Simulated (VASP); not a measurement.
A run of VASP 6.6.1 is set up as follows.

The input INCAR:

```
PREC = Accurate
ENCUT = 600
EDIFF = 1E-7
ISMEAR = -1
SIGMA = 0.1
LREAL = F
LASPH = T
NELM = 60
ALGO = Normal
ISIF = 3
LWAVE = F
LCHARG = F
GGA = PS
IBRION = 2
NSW = 80
EDIFFG = -0.01
```

File KPOINTS:

```
Automatic mesh
0
Gamma
  13 13 13
```

POSCAR

```
Cr
1.0
    2.3484326893      0.0000000000      0.0000000000
    0.0000000000      2.3484326893      0.0000000000
    0.0000000000      0.0000000000      2.3484326893
Cr
1
Direct
    0.0000000000      0.0000000000      0.0000000000
```

Potentials or basis: VASP PAW PBE potentials, release 64 (Cr_pv).

The run is started by

```sh
$ cat potpaw_PBE.64/Cr_pv/POTCAR > POTCAR
$ mpirun -np 1 vasp_std > vasp.out
```

(1) Predict the space group after relaxing (to 0.05 Å).

(2) What does it give for the relaxed cell?

(3) Predict the relaxed volume.

(4) What does it give for the band gap on the k mesh?

## Answers

(1) Pm-3m (No. 221).

(2) a = 2.306 Å, b = 2.306 Å, c = 2.306 Å, α = 90.00°, β = 90.00°, γ = 90.00°.

(3) 12.26 Å³/atom.

(4) zero (band 6 reaches 11.15 eV, above the bottom of band 7 at 9.56 eV).

Caveat: the PAW data sets were made with another functional, which shifts forces and pressure a little; the run has no spin polarisation.

Cost: the PBEsol cell relaxation behind this needed 20 s of wall time on one MPI rank of Intel Xeon 6975P-C. The host was shared, so the time is rough.
